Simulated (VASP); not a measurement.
BN, 2 atoms in the cell. The cell holds a slab with vacuum, 2 atoms: a = 2.301 Å, b = 2.301 Å, c = 28.000 Å, α = 90.00°, β = 90.00°, γ = 120.00°. 

| Quantity | Value |
| --- | --- |
| Program | VASP 6.6.1 |
| Task | single point |
| Functional | LDA |
| Potentials or basis | VASP PAW LDA potentials, release 64 (B, N) |
| Cutoff | 520 eV |
| k mesh | 12 × 12 × 1 |
| Occupations | gaussian, width 0.02 eV |
| Spin | no spin polarisation |
| Dipole correction | yes |
| Further INCAR settings | ALGO = Normal; EDIFF = 1e-06; NBANDS = 11; NELMDL = -8 |

Potentials or basis: VASP PAW LDA potentials, release 64 (B, N).

Run with:

```sh
$ cat potpaw_LDA.64/B/POTCAR potpaw_LDA.64/N/POTCAR > POTCAR
$ mpirun -np 1 vasp_std > vasp.out
```

Hardware: 1 thread of Intel(R) Xeon(R) Platinum 8375C CPU @ 2.90GHz (Ice Lake) (shared host).

**Question.** How long does it take, and how much memory?

**Answer.** Run time: 39 s on 1 thread of Intel(R) Xeon(R) Platinum 8375C CPU @ 2.90GHz (Ice Lake) (shared host), peak memory 0.2 GiB. Counts: scf iterations 26, k points 19.
